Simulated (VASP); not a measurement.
A run of VASP 6.6.1 is set up as follows.

INCAR

```
PREC     = Accurate       # precision mode
ENCUT    = 450            # plane-wave cutoff, eV
EDIFF    = 1E-7           # SCF threshold, eV
ISMEAR   = 0              # smearing method
SIGMA    = 0.04           # smearing width, eV
LREAL    = False          # projectors in reciprocal space
LASPH    = True           # aspherical terms in the spheres
NELM     = 120            # most SCF steps
ALGO     = Normal         # electronic algorithm
ISIF     = 2              # what is computed and relaxed
LWAVE    = False          # write WAVECAR
LCHARG   = False          # write CHGCAR
LDIPOL   = True         
IDIPOL   = 3            
DIPOL    = 0.5 0.5 0.514
GGA      = PS             # functional
IVDW     = 12             # dispersion correction
IBRION   = 2              # ionic algorithm
NSW      = 90             # ionic steps
EDIFFG   = -0.006         # ionic threshold
GGA_COMPAT= False        
NELMIN   = 4            
NELMDL   = -8
```

The input KPOINTS:

```
regular mesh
0
Gamma
  12 12 1
```

File POSCAR:

```
BPWS2
1.0
    3.1594430793      0.0000000000      0.0000000000
   -1.5797215397      2.7361579386      0.0000000000
    0.0000000000      0.0000000000     21.3400000000
S W B P
2 1 1 1
Selective dynamics
Direct
    0.6666670000      0.3333330000      0.3514526710  F F T
    0.6666670000      0.3333330000      0.4985941893  T T T
    0.3333330000      0.6666670000      0.4250234302  T T T
    0.3333330000      0.6666670000      0.6485473290  F F T
    0.0000000000      0.0000000000      0.6485473290  T T T
```

Potentials or basis: VASP PAW PBE potentials, release 64 (S, W_sv, B, P).

Launch:

```console
$ cat potpaw_PBE.64/S/POTCAR potpaw_PBE.64/W_sv/POTCAR potpaw_PBE.64/B/POTCAR potpaw_PBE.64/P/POTCAR > POTCAR
$ mpirun -np 1 vasp_std > vasp.out
```

Problem. Estimate the energy gained by relaxing.

Solution. 1.7 meV/atom.

Problem. What does it give for the dispersion energy per atom?

Solution. -0.245 eV.

Step by step:
```
step  energy change (eV)  largest force on free atoms (eV/Å)  pressure (GPa)
   1              0.0000                              0.2000           -0.50
   2             -0.0022                              0.0872           -0.23
   3             -0.0022                              0.0847           -0.18
   4             -0.0027                              0.0717           -0.18
   5             -0.0036                              0.1261           -0.20
   6             -0.0027                              0.2958           -0.23
   7             -0.0038                              0.1692           -0.20
   8             -0.0040                              0.1328           -0.21
   9             -0.0043                              0.0729           -0.22
  10             -0.0044                              0.0774           -0.23
  11             -0.0045                              0.0764           -0.22
  12             -0.0047                              0.0741           -0.22
  13             -0.0053                              0.0692           -0.21
  14             -0.0063                              0.0602           -0.19
  15             -0.0078                              0.0403           -0.15
  16             -0.0086                              0.0193           -0.07
  17             -0.0087                              0.0168           -0.09
  18             -0.0083                              0.1441           -0.14
  19             -0.0087                              0.0089           -0.10
  20             -0.0087                              0.0263           -0.13
  21             -0.0087                              0.0080           -0.12
  22             -0.0087                              0.0061           -0.10
  23             -0.0087                              0.0016           -0.10
```

Caveat: the PAW data sets were made with another functional, which shifts forces and pressure a little.

The PBEsol+D3(BJ) relaxation behind this (5 atoms in its input) took 14 min on one MPI rank of Intel Xeon 8259CL. The host was shared, so the time is rough.
